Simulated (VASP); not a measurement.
# SiNi2 (Pnma) in VASP: settings compared

SiNi2 is run at these levels: PBE+D3(BJ), RPBE+D4, PBE+D4; tasks: single point, relaxation of cell and atoms.

Program: VASP 6.6.1. These are calculated values, not measurements. Logs are shortened: lines on timing, memory, paths and dates and some standing lists are left out, and cuts for length are marked.

### Step 1. The cell of the first run

It takes space group Pnma (No. 62, orthorhombic). Conventional cell: a = 4.913 Å, b = 3.704 Å, c = 7.007 Å, α = 90.00°, β = 90.00°, γ = 90.00°. Within 3.0 Å of Ni (site symmetry m) lie 5 Si at 2.29 to 2.66 Å and 8 Ni at 2.54 to 2.68 Å. Ni (site symmetry m) has 5 Si at 2.32 to 2.55 Å and 8 Ni at 2.53 to 2.68 Å within 3.1 Å. Within 3.3 Å of Si (site symmetry m) lie 11 Ni at 2.29 to 3.28 Å and 4 Si at 3.12 to 3.18 Å.

### Step 2. Single point, PBE+D3(BJ), collinear spin, ferromagnetic start

INCAR reads:

```
ALGO = Normal ; EDIFF = 1E-6
ENCUT = 520 ; GGA = PE
ISIF = 2 ; ISMEAR = -1
ISPIN = 2 ; IVDW = 12
KPAR = 4 ; LASPH = T
LCHARG = F ; LMAXMIX = 4
LORBIT = 11 ; LREAL = F
LWAVE = F ; MAGMOM = 1 1 1 1 1 1 1 1 0 0 0 0
NBANDS = 64 ; NELM = 150
PREC = Accurate ; SIGMA = 0.05
```

KPOINTS reads:

```
k-points
0
Gamma
  6 7 4
```

POSCAR reads:

```
SiNi2
1.0
    4.9128175364      0.0000000000      0.0000000000
    0.0000000000      3.7041977406      0.0000000000
    0.0000000000      0.0000000000      7.0072883830
Ni Si
8 4
Direct
    0.3286417121      0.7500000000      0.9395645358
    0.6713582879      0.2500000000      0.0604354642
    0.1713582879      0.2500000000      0.4395645358
    0.8286417121      0.7500000000      0.5604354642
    0.4572696753      0.7500000000      0.2923966532
    0.5427303247      0.2500000000      0.7076033468
    0.0427303247      0.2500000000      0.7923966532
    0.9572696753      0.7500000000      0.2076033468
    0.7925257624      0.7500000000      0.8868863672
    0.2074742376      0.2500000000      0.1131136328
    0.7074742376      0.2500000000      0.3868863672
    0.2925257624      0.7500000000      0.6131136328
```

Potentials or basis: VASP PAW PBE potentials, release 64 (Ni, Si).

Started as:

```
$ cat potpaw_PBE.64/Ni/POTCAR potpaw_PBE.64/Si/POTCAR > POTCAR
$ mpirun -np 4 vasp_std > vasp.out
```

OUTCAR:

```text
EDIFF = 1E-6
   ENCUT = 520
   GGA = PE
   ISIF = 2
   ISMEAR = -1
   ISPIN = 2
   IVDW = 12
   LASPH = T
   LORBIT = 11
   LREAL = F
   NELM = 150
   PREC = Accurate
 IVDW          = 12

 ion  position               nearest neighbor table
   1  0.329  0.750  0.940-  10 2.29  10 2.29  12 2.29   9 2.31   7 2.54   7 2.54   5 2.55   8 2.62
                             2 2.64   2 2.64   9 2.66   6 2.68   6 2.68
   2  0.671  0.250  0.060-   9 2.29   9 2.29  11 2.29  10 2.31   8 2.54   8 2.54   6 2.55   7 2.62
                             1 2.64   1 2.64  10 2.66   5 2.68   5 2.68
   3  0.171  0.250  0.440-  12 2.29  12 2.29  10 2.29  11 2.31   5 2.54   5 2.54   7 2.55   6 2.62
                             4 2.64   4 2.64  11 2.66   8 2.68   8 2.68
   4  0.829  0.750  0.560-  11 2.29  11 2.29   9 2.29  12 2.31   6 2.54   6 2.54   8 2.55   5 2.62
                             3 2.64   3 2.64  12 2.66   7 2.68   7 2.68
   5  0.457  0.750  0.292-  11 2.32  11 2.32  12 2.39   8 2.53   8 2.53   3 2.54   3 2.54   1 2.55
                            10 2.55  10 2.55   4 2.62   2 2.68   2 2.68
   6  0.543  0.250  0.708-  12 2.32  12 2.32  11 2.39   7 2.53   7 2.53   4 2.54   4 2.54   2 2.55
                             9 2.55   9 2.55   3 2.62   1 2.68   1 2.68
   7  0.043  0.250  0.792-   9 2.32   9 2.32  10 2.39   6 2.53   6 2.53   1 2.54   1 2.54   3 2.55
                            12 2.55  12 2.55   2 2.62   4 2.68   4 2.68
   8  0.957  0.750  0.208-  10 2.32  10 2.32   9 2.39   5 2.53   5 2.53   2 2.54   2 2.54   4 2.55
                            11 2.55  11 2.55   1 2.62   3 2.68   3 2.68
   9  0.793  0.750  0.887-   2 2.29   2 2.29   4 2.29   1 2.31   7 2.32   7 2.32   8 2.39   6 2.55
                             6 2.55   1 2.66  12 3.12  12 3.12
  10  0.207  0.250  0.113-   1 2.29   1 2.29   3 2.29   2 2.31   8 2.32   8 2.32   7 2.39   5 2.55
                             5 2.55   2 2.66  11 3.12  11 3.12
  11  0.707  0.250  0.387-   4 2.29   4 2.29   2 2.29   3 2.31   5 2.32   5 2.32   6 2.39   8 2.55
                             8 2.55   3 2.66  10 3.12  10 3.12
  12  0.293  0.750  0.613-   3 2.29   3 2.29   1 2.29   4 2.31   6 2.32   6 2.32   5 2.39   7 2.55
                             7 2.55   4 2.66   9 3.12   9 3.12

  LATTYP: Found a simple orthorhombic cell.
 ALAT       =     3.7041977406
 B/A-ratio  =     1.3262838219
 C/A-ratio  =     1.8917155275

  Lattice vectors:

 A1 = (   0.0000000000,  -3.7041977406,   0.0000000000)
 A2 = (   4.9128175364,   0.0000000000,   0.0000000000)
 A3 = (   0.0000000000,   0.0000000000,   7.0072883830)

Analysis of symmetry for initial positions (statically):
=====================================================================
 Subroutine PRICEL returns:
 Original cell was already a primitive cell.

 Routine SETGRP: Setting up the symmetry group for a
 simple orthorhombic supercell.

 Subroutine GETGRP returns: Found  8 space group operations
 (whereof  2 operations were pure point group operations)
 out of a pool of  8 trial point group operations.

The static configuration has the point symmetry S_2 .
 The point group associated with its full space group is D_2h.

Analysis of symmetry for dynamics (positions and initial velocities):
=====================================================================
 Subroutine PRICEL returns:
 Original cell was already a primitive cell.

 Routine SETGRP: Setting up the symmetry group for a
 simple orthorhombic supercell.

 Subroutine GETGRP returns: Found  8 space group operations
 (whereof  2 operations were pure point group operations)
 out of a pool of  8 trial point group operations.

The dynamic configuration has the point symmetry S_2 .
 The point group associated with its full space group is D_2h.

Analysis of structural, dynamic, and magnetic symmetry:
=====================================================================
 Subroutine PRICEL returns:
 Original cell was already a primitive cell.

 Routine SETGRP: Setting up the symmetry group for a
 simple orthorhombic supercell.

 Subroutine GETGRP returns: Found  8 space group operations
 (whereof  2 operations were pure point group operations)
 out of a pool of  8 trial point group operations.

The overall configuration has the point symmetry S_2 .
 The point group associated with its full space group is D_2h.

 Subroutine INISYM returns: Found  8 space group operations
 (whereof  2 operations are pure point group operations),
 and found     1 'primitive' translations

----------------------------------------------------------------------------------------

                                     Primitive cell

  volume of cell :     127.5190

  direct lattice vectors                    reciprocal lattice vectors
     4.912817536  0.000000000  0.000000000     0.203549184  0.000000000  0.000000000
     0.000000000  3.704197741  0.000000000     0.000000000  0.269963990  0.000000000
[... 118 lines left out ...]
   EMIN   =  10.00;   EMAX   =-10.00  energy-range for DOS
   EFERMI =   0.00;   METHOD = LEGACY
   ISMEAR =    -1;   SIGMA  =   0.05  broadening in eV -4-tet -1-fermi 0-gaus
   EFERMI_NEDOS =   21; number of points for ismear=-14 and -15
   IALGO  =     38    algorithm
   IMIX   =      4    mixing-type and parameters
     AMIX     =   0.40;   BMIX     =  1.00
     AMIX_MAG =   1.60;   BMIX_MAG =  1.00
  volume/ion in A,a.u.               =      10.63        71.71
  Fermi-wavevector in a.u.,A,eV,Ry     =   1.489271  2.814314 30.176732  2.217927
  Thomas-Fermi vector in A             =   2.602200
   LORBIT       =     11    0 simple, 1 ext, 2 COOP (PROOUT), +10 PAW based schemes
   GGA     = PE    functional components
   LHFCALC =     F    Hartree Fock is set to
   AEXX    =    0.0000 exact exchange contribution
   IVDW    =    12    specifies the selected vdW correction
   LEPSILON=     F    determine dielectric tensor
   LRPA    =     F    only Hartree local field effects (RPA)
 spin polarized calculation
  energy-cutoff  :      520.00
  volume of cell :      127.52
 maximum number of plane-waves:      3464
 NGX is ok and might be reduce to    40

 number of electron      95.9999922 magnetization      -0.0146899

 number of electron      95.9999922 magnetization       0.0008431

 Free energy of the ion-electron system (eV)
  ---------------------------------------------------
  ext. energy  EPLUGINS =         0.00000000
  ---------------------------------------------------
  free energy    TOTEN  =       -71.99736453 eV

  energy without entropy =      -71.94915349  energy(sigma->0) =      -71.97325901

 E-fermi :  11.5677     XC(G=0): -13.0757

 val. band max:       11.5612971094   @ k =   0.3333   0.2857   0.2500
 cond. band min:      11.5732377715   @ k =   0.3333   0.4286   0.2500
 fundamental gap:      0.0119406621
 Fermi energy:        11.5676749490

 spin component 1

 k-point     1 :       0.0000    0.0000    0.0000
  band No.  band energies     occupation
      1      -1.3264      1.00000
      2       1.2689      1.00000
      3       1.3822      1.00000
      4       3.3320      1.00000
      5       4.8265      1.00000
      6       5.2744      1.00000
[... 1501 lines left out ...]
     59      17.0218      0.00000
     60      17.0218      0.00000

 [... further k-points ...]

 spin component 2

 k-point     1 :       0.0000    0.0000    0.0000
  band No.  band energies     occupation
      1      -1.3263      1.00000
      2       1.2690      1.00000
      3       1.3823      1.00000
      4       3.3321      1.00000
      5       4.8266      1.00000
      6       5.2745      1.00000
[... 1501 lines left out ...]
     59      17.0219      0.00000
     60      17.0219      0.00000

 [... further k-points ...]

 [bands above 60 left out]

------------------------ aborting loop because EDIFF is reached ----------------------------------------

 Edisp (eV)   -6.12719

 E8    (eV) :    -2.6019

  FORCE on cell =-STRESS in cart. coord.  units (eV):
  Direction    XX          YY          ZZ          XY          YZ          ZX
  --------------------------------------------------------------------------------------
  -------------------------------------------------------------------------------------
  Total       0.04980     0.16852     0.05843    -0.00000     0.00000     0.00000
  in kB       0.62567     2.11731     0.73415    -0.00000     0.00000     0.00000
  external pressure =        1.16 kB  Pullay stress =        0.00 kB

 VOLUME and BASIS-vectors are now :
 -----------------------------------------------------------------------------
  energy-cutoff  :      520.00
  volume of cell :      127.52
      direct lattice vectors                 reciprocal lattice vectors
     4.912817536  0.000000000  0.000000000     0.203549184  0.000000000  0.000000000
     0.000000000  3.704197741  0.000000000     0.000000000  0.269963990  0.000000000
     0.000000000  0.000000000  7.007288383     0.000000000  0.000000000  0.142708555

 POSITION                                       TOTAL-FORCE (eV/Angst)
 -----------------------------------------------------------------------------------
      1.61456      2.77815      6.58380        -0.000572     -0.000000      0.000914
      3.29826      0.92605      0.42349         0.000572     -0.000000     -0.000914
      0.84185      0.92605      3.08016         0.000572     -0.000000      0.000914
      4.07097      2.77815      3.92713        -0.000572     -0.000000     -0.000914
      2.24648      2.77815      2.04891        -0.008523      0.000000     -0.008685
      2.66634      0.92605      4.95838         0.008523      0.000000      0.008685
      0.20993      0.92605      5.55255         0.008523      0.000000     -0.008685
      4.70289      2.77815      1.45474        -0.008523     -0.000000      0.008685
      3.89353      2.77815      6.21467        -0.007982     -0.000000     -0.002290
      1.01928      0.92605      0.79262         0.007982      0.000000      0.002290
      3.47569      0.92605      2.71102         0.007982     -0.000000     -0.002290
      1.43713      2.77815      4.29626        -0.007982      0.000000      0.002290
 -----------------------------------------------------------------------------------
    total drift:                                0.000000      0.000000      0.000000

  FREE ENERGIE OF THE ION-ELECTRON SYSTEM (eV)
  ---------------------------------------------------
  free  energy   TOTEN  =       -78.1245562330 eV

  energy  without entropy=      -78.0763451943  energy(sigma->0) =      -78.10045071

 total charge

# of ion       s       p       d       tot
------------------------------------------
    1        0.490   0.621   8.495   9.606
    2        0.490   0.621   8.495   9.606
    3        0.490   0.621   8.495   9.606
    4        0.490   0.621   8.495   9.606
    5        0.459   0.582   8.478   9.519
    6        0.459   0.582   8.478   9.519
    7        0.459   0.582   8.478   9.519
    8        0.459   0.582   8.478   9.519
    9        0.729   0.905   0.000   1.633
   10        0.729   0.905   0.000   1.633
   11        0.729   0.905   0.000   1.633
   12        0.729   0.905   0.000   1.633
--------------------------------------------------
tot          6.709   8.431  67.894  83.034

 magnetization (x)

# of ion       s       p       d       tot
------------------------------------------
    1       -0.000   0.000   0.000   0.000
    2       -0.000   0.000   0.000   0.000
    3       -0.000   0.000   0.000   0.000
    4       -0.000   0.000   0.000   0.000
    5        0.000   0.000  -0.000   0.000
    6        0.000   0.000  -0.000   0.000
    7        0.000   0.000  -0.000   0.000
    8        0.000   0.000  -0.000   0.000
    9        0.000   0.000   0.000   0.000
   10        0.000   0.000   0.000   0.000
   11        0.000   0.000   0.000   0.000
   12        0.000   0.000   0.000   0.000
--------------------------------------------------
tot          0.000   0.000   0.000   0.000
```

It took 6.6 min on 4 MPI ranks of Intel Xeon Platinum 8259CL at 2.50GHz (Skylake/Cascade Lake), shared host; peak memory 0.64 GiB.

What came out:

- Free energy: -78.1246 eV
- Pressure: 0.1 GPa
- Largest force: 0.012 eV/Å
- Band gap on the k mesh: zero (filled and empty bands overlap)
- Net moment: 0.00 μB per cell
- Valence electrons inside the program's atomic spheres: Ni 9.61, 9.52 (each value once); Si 1.63
- Dispersion energy per atom: -0.511 eV

Forces on the atoms (eV/Å):
```
Ni  -0.001  0.000  0.001
Ni   0.001  0.000 -0.001
Ni   0.001  0.000  0.001
Ni  -0.001  0.000 -0.001
Ni  -0.009  0.000 -0.009
Ni   0.009  0.000  0.009
Ni   0.009  0.000 -0.009
Ni  -0.009  0.000  0.009
Si  -0.008  0.000 -0.002
Si   0.008  0.000  0.002
Si   0.008  0.000 -0.002
Si  -0.008  0.000  0.002
```

Stress tensor (GPa, compression positive):
```
0.06 0.00 0.00
0.00 0.21 0.00
0.00 0.00 0.07
```

Caveat: the moments typed at the start vanished in this run.

### Step 3. Relaxation of cell and atoms, PBE+D3(BJ), collinear spin, ferromagnetic start

This run uses another cell than the first one, of 10.87 Å³/atom.

INCAR reads:

```
SYSTEM = SiNi2
PREC = Accurate ; ENCUT = 600
EDIFF = 1E-6 ; ISMEAR = -1
SIGMA = 0.05 ; LREAL = .FALSE.
LASPH = .TRUE. ; NELM = 150
ALGO = Fast ; ISIF = 3
LWAVE = .FALSE. ; LCHARG = .FALSE.
ISPIN = 2 ; MAGMOM = 1 1 1 1 1 1 1 1 0 0 0 0
LORBIT = 11 ; LMAXMIX = 4
GGA = PE ; IVDW = 12
IBRION = 2 ; NSW = 60
EDIFFG = -0.01 ; KPAR = 4
```

KPOINTS reads:

```
regular mesh
0
G
  6 7 4
  0 0 0
```

POSCAR reads:

```
SiNi2
1.0
    4.9900000000      0.0000000000      0.0000000000
    0.0000000000      3.7200000000      0.0000000000
    0.0000000000      0.0000000000      7.0300000000
Ni Si
8 4
Direct
    0.3250000000      0.7500000000      0.9370000000
    0.6750000000      0.2500000000      0.0630000000
    0.1750000000      0.2500000000      0.4370000000
    0.8250000000      0.7500000000      0.5630000000
    0.4580000000      0.7500000000      0.2970000000
    0.5420000000      0.2500000000      0.7030000000
    0.0420000000      0.2500000000      0.7970000000
    0.9580000000      0.7500000000      0.2030000000
    0.7860000000      0.7500000000      0.8860000000
    0.2140000000      0.2500000000      0.1140000000
    0.7140000000      0.2500000000      0.3860000000
    0.2860000000      0.7500000000      0.6140000000
```

Potentials or basis: VASP PAW PBE potentials, release 64 (Ni, Si).

Started as:

```
$ cat potpaw_PBE.64/Ni/POTCAR potpaw_PBE.64/Si/POTCAR > POTCAR
$ mpirun -np 4 vasp_std > vasp.out
```

It took 57 min on 4 MPI ranks of Intel Xeon Platinum 8259CL at 2.50GHz (Skylake/Cascade Lake), shared host; peak memory 0.77 GiB.

It converged, with:

```yaml
Free_energy: -78.1243 eV
Relaxed_volume: 10.63 Å³/atom
Relaxed_cell: a = 4.912 Å, b = 3.706 Å, c = 7.005 Å, α = 90.00°, β = 90.00°, γ = 90.00°
Space_group_after_relaxing_to_0.1_Å: Pnma (No. 62)
Energy_gained_by_relaxing: 6.1 meV/atom
Ionic_steps: 18
Pressure_after_relaxing: 0.1 GPa
Largest_force_after_relaxing: 0.010 eV/Å
Band_gap_on_the_k_mesh: zero (filled and empty bands overlap)
Net_moment: 0.00 μB per cell
Valence_electrons_inside_the_program's_atomic_spheres: Ni 9.61, 9.52 (each value once); Si 1.63
Dispersion_energy_per_atom: -0.511 eV
```

Forces on the atoms (eV/Å):
```
Ni  -0.003  0.000  0.000
Ni   0.003  0.000  0.000
Ni   0.003  0.000  0.000
Ni  -0.003  0.000  0.000
Ni  -0.004  0.000  0.000
Ni   0.004  0.000  0.000
Ni   0.004  0.000  0.000
Ni  -0.004  0.000  0.000
Si   0.001  0.000  0.010
Si  -0.001  0.000 -0.010
Si  -0.001  0.000  0.010
Si   0.001  0.000 -0.010
```

Stress tensor (GPa, compression positive):
```
0.06 0.00 0.00
0.00 0.02 0.00
0.00 0.00 0.12
```

The path:
```
step  energy change (eV)  largest force (eV/Å)  pressure (GPa)  volume (Å³)
   1              0.0000                0.3654           -4.05       130.50
   2             -0.0230                0.1750            4.70       125.37
   3             -0.0500                0.2219            0.75       127.49
   4             -0.0634                0.1205            0.18       127.72
   5             -0.0644                0.1435            0.01       127.81
   6             -0.0677                0.0771           -0.19       127.86
   7             -0.0686                0.0478           -0.38       127.92
   8             -0.0703                0.0454            0.37       127.41
   9             -0.0703                0.0454            0.62       127.32
  10             -0.0714                0.0412            0.49       127.33
  11             -0.0722                0.0392            0.37       127.34
  12             -0.0716                0.0327            0.18       127.36
  13             -0.0723                0.0389            0.31       127.35
  14             -0.0727                0.0245            0.02       127.54
  15             -0.0727                0.0211           -0.18       127.61
  16             -0.0727                0.0236           -0.12       127.58
  17             -0.0728                0.0125           -0.11       127.55
  18             -0.0729                0.0098            0.06       127.51
```

Final structure:
```cif
data_structure
_symmetry_space_group_name_H-M 'P 1'
_symmetry_Int_Tables_number 1
_cell_length_a 4.9116
_cell_length_b 3.7061
_cell_length_c 7.0050
_cell_angle_alpha 90.000
_cell_angle_beta 90.000
_cell_angle_gamma 90.000
_cell_volume 127.51
loop_
_atom_site_label
_atom_site_type_symbol
_atom_site_fract_x
_atom_site_fract_y
_atom_site_fract_z
_atom_site_occupancy
Ni1 Ni 0.32855 0.75000 0.93980 1
Ni2 Ni 0.67145 0.25000 0.06020 1
Ni3 Ni 0.17145 0.25000 0.43980 1
Ni4 Ni 0.82855 0.75000 0.56020 1
Ni5 Ni 0.45719 0.75000 0.29248 1
Ni6 Ni 0.54281 0.25000 0.70752 1
Ni7 Ni 0.04281 0.25000 0.79248 1
Ni8 Ni 0.95719 0.75000 0.20752 1
Si1 Si 0.79222 0.75000 0.88654 1
Si2 Si 0.20778 0.25000 0.11346 1
Si3 Si 0.70778 0.25000 0.38654 1
Si4 Si 0.29222 0.75000 0.61346 1
```

Levels at points of the mesh, in eV from the Fermi level:
Spin up:
| k point | band 44 | band 45 | band 46 | band 47 | band 48 | band 49 | band 50 | band 51 | band 52 | band 53 |
| --- | --- | --- | --- | --- | --- | --- | --- | --- | --- | --- |
| (0.00, 0.00, 0.00) | -1.14 | -0.98 | -0.95 | -0.62 | -0.15 | 0.74 | 0.95 | 1.77 | 2.38 | 2.46 |
| (0.50, 0.00, 0.00) | -1.11 | -0.97 | -0.97 | 1.22 | 1.22 | 2.04 | 2.04 | 2.84 | 2.84 | 3.28 |
| (0.00, 0.00, 0.50) | -1.10 | -1.07 | -1.07 | -0.37 | -0.37 | 0.20 | 0.20 | 1.40 | 1.40 | 3.10 |
| (0.50, 0.00, 0.50) | -0.97 | -0.55 | -0.55 | 0.27 | 0.27 | 1.88 | 1.88 | 1.88 | 1.88 | 2.54 |
Spin down:
```tsv
k point	band 44	band 45	band 46	band 47	band 48	band 49	band 50	band 51	band 52	band 53
(0.00, 0.00, 0.00)	-1.14	-0.98	-0.95	-0.62	-0.15	0.74	0.95	1.77	2.38	2.46
(0.50, 0.00, 0.00)	-1.11	-0.97	-0.97	1.22	1.22	2.04	2.04	2.84	2.84	3.28
(0.00, 0.00, 0.50)	-1.10	-1.07	-1.07	-0.37	-0.37	0.20	0.20	1.40	1.40	3.10
(0.50, 0.00, 0.50)	-0.97	-0.55	-0.55	0.27	0.27	1.88	1.88	1.88	1.88	2.54
```

Caveat: the moments typed at the start vanished in this run.

(Part 1 of 4 ends here.)
